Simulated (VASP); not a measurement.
Here is a VASP 6.6.1 calculation.

The input INCAR:

```
SYSTEM = Re
ALGO = Normal
EDIFF = 1E-7
EDIFFG = -0.008
ENCUT = 600
GGA = PE
GGA_COMPAT = .FALSE.
IBRION = 2
ISIF = 3
ISMEAR = 0
LASPH = .TRUE.
LCHARG = .FALSE.
LREAL = .FALSE.
LWAVE = .FALSE.
NELM = 120
NELMIN = 4
NSW = 70
PREC = Accurate
PSTRESS = 200.0
SIGMA = 0.1
```

The input KPOINTS:

```
k-points
0
G
  18 18 6
  0 0 0
```

POSCAR

```
Re
1.0
    2.7309484158      0.0000000000      0.0000000000
   -1.3654742079      2.3650707045      0.0000000000
    0.0000000000      0.0000000000      8.8039438837
Re
4
Direct
    0.0000000000      0.0000000000      0.0000000000
    0.3333333333      0.6666666667      0.2500000000
    0.0000000000      0.0000000000      0.5000000000
    0.6666666667      0.3333333333      0.7500000000
```

Potentials or basis: VASP PAW PBE potentials, release 64 (Re).

The run is started by

```bash
$ cat potpaw_PBE.64/Re/POTCAR > POTCAR
$ mpirun -np 1 vasp_std > vasp.out
```

Question: Predict the relaxed cell.

Answer: a = 2.731 Å, b = 2.731 Å, c = 8.805 Å, α = 90.00°, β = 90.00°, γ = 120.00°.

Question: Predict the relaxed volume.

Answer: 14.22 Å³/atom.

Question: Estimate the space group after relaxing (to 0.1 Å).

Answer: P6_3/mmc (No. 194).

Step by step:
```tsv
step	energy change (eV)	largest force (eV/Å)	pressure (GPa)	volume (Å³)
1	0.0000	0.0000	20.28	56.86
2	-0.0251	0.0000	18.61	57.07
3	-0.0041	0.0000	20.02	56.90
```

Caveat: the cell is relaxed towards a set pressure, so the run minimises the enthalpy, not the energy; the highest band is partly filled, so the run has too few bands.

The PBE cell relaxation behind this (4 atoms in its input) needed 9.9 min of wall time on one MPI rank of Intel Xeon 6975P-C (Granite Rapids). The host was shared with other jobs.
